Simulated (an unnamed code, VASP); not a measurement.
## MoS2 in VASP and in the unnamed code

INCAR

```
PREC     = Accurate       # precision mode
ENCUT    = 520            # plane-wave cutoff, eV
EDIFF    = 1E-6           # SCF threshold, eV
ISMEAR   = 0              # smearing method
SIGMA    = 0.01           # smearing width, eV
LREAL    = F              # projectors in reciprocal space
LASPH    = T              # aspherical terms in the spheres
NELM     = 100            # most SCF steps
ALGO     = Normal         # electronic algorithm
ISIF     = 2              # what is computed and relaxed
LWAVE    = F              # write WAVECAR
LCHARG   = F              # write CHGCAR
LDIPOL   = T            
IDIPOL   = 3            
DIPOL    = 0.5 0.5 0.294
GGA      = CA             # functional
NBANDS   = 20             # bands
```

Contents of KPOINTS:

```
regular mesh
0
Gamma
  12 12 1
```

The input POSCAR:

```
MoS2
1.0
    3.1838719043      0.0000000000      0.0000000000
   -1.5919359521      2.7573139516      0.0000000000
    0.0000000000      0.0000000000     30.5725179208
Mo S
1 2
Direct
    0.3333333333      0.6666666667      0.2943820337
    0.6666666667      0.3333333333      0.3451609394
    0.6666666667      0.3333333333      0.2436031280
```

Input for the unnamed code:

```yaml
crystal:
  lattice:
    - [3.1838719043, 0.0, 0.0]
    - [-1.5919359521, 2.7573139516, 0.0]
    - [0.0, 0.0, 30.5725179208]
  atoms:
    - { symbol: Mo, position: [0.3333333333, 0.6666666667, 0.2943820337] }
    - { symbol: S, position: [0.6666666667, 0.3333333333, 0.3451609394] }
    - { symbol: S, position: [0.6666666667, 0.3333333333, 0.243603128] }
  periodic: [true, true, false]
kpoints:
  mp_grid: { grid: [12, 12, 1] }
  band_path:
    path: [[0.0, 0.0, 0.0], [0.5, 0.0, 0.0], [0.3333333333, 0.3333333333, 0.0]]
    npoints: 1
hamiltonian:
  xc: lda
scf:
  occupations: { method: fixed }
  n_extra_bands: 4
output:
  forces: true
  stress: true
  eigenvalues: true
  write_density: true
  write_potential: true
  elf: true
  volumetric_format: npy
```

Alike in both runs: task single point; functional LDA; k mesh 12 × 12 × 1; no spin polarisation.

|  | VASP | unnamed code |
| --- | --- | --- |
| version | VASP 6.6.1 | unnamed code |
| potentials or method | VASP PAW LDA potentials, release 64 (Mo_sv, S) | plane waves, PAW |
| plane-wave cutoff (eV) | 520 | 420 |
| occupations | gaussian, width 0.01 eV | fixed |
| valence electrons in the cell | 26 | 26 |

|  | VASP | unnamed code | unnamed code less VASP |
| --- | --- | --- | --- |
| gap on the k mesh at the Fermi level (eV) | 1.60 | 1.59 | -0.012 |
| rms of the force components (eV/Å) | 0.187 | 0.195 | +0.0080 |

LDA's correlation is that of Perdew and Zunger in VASP and of Perdew and Wang (1992) in the unnamed code. Atom by atom the forces differ by 0.008 eV/Å (rms over components). The unnamed code's warnings: xc potential rough in thin density.

How long it took:

- unnamed code: 4 s of wall time on 2 threads of an AMD EPYC 7R13 (Zen 3), started by `dft run input.yaml --threads 2 --pin off --max-ram 20275MiB --backend cpu --events-out ev --progress --plain --runs-dir out`.

Each run was timed once on a host shared with other jobs, which can slow it. A run may also have computed things that aren't shown. The unnamed code was a development build.
